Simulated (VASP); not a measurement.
A run of VASP 6.6.1:

INCAR

```
SYSTEM = Pb
PREC     = Accurate       ! precision mode
ENCUT    = 500            ! plane-wave cutoff, eV
EDIFF    = 1E-6           ! SCF threshold, eV
ISMEAR   = 0              ! smearing method
SIGMA    = 0.1            ! smearing width, eV
LREAL    = .False.        ! projectors in reciprocal space
LASPH    = .True.         ! aspherical terms in the spheres
NELM     = 120            ! most SCF steps
ALGO     = Normal         ! electronic algorithm
ISIF     = 2              ! what is computed and relaxed
LWAVE    = .False.        ! write WAVECAR
LCHARG   = .True.         ! write CHGCAR
GGA      = PE             ! functional
LELF     = .True.         ! ELF
LVHAR    = .True.       
NBANDS   = 13             ! bands
GGA_COMPAT= .False.
```

Contents of KPOINTS:

```
regular mesh
0
Gamma
  14 14 14
  0 0 0
```

File POSCAR:

```
Pb
1.0
    0.0000000000      2.5206222668      2.5206222668
    2.5206222668      0.0000000000      2.5206222668
    2.5206222668      2.5206222668      0.0000000000
Pb
1
Direct
    0.0000000000      0.0000000000      0.0000000000
```

Potentials or basis: VASP PAW PBE potentials, release 64 (Pb_d).

The run is started by

```sh
$ cat potpaw_PBE.64/Pb_d/POTCAR > POTCAR
$ mpirun -np 1 vasp_std > vasp.out
```

Hardware: 1 thread of Intel(R) Xeon(R) Processor (Emerald Rapids), on a shared host.

Problem. Estimate the wall time of this run.

Solution. Run time: 27 s on 1 thread of Intel(R) Xeon(R) Processor (Emerald Rapids) (shared host), peak memory 0.18 GiB. Counts: scf iterations 10, k points 104.
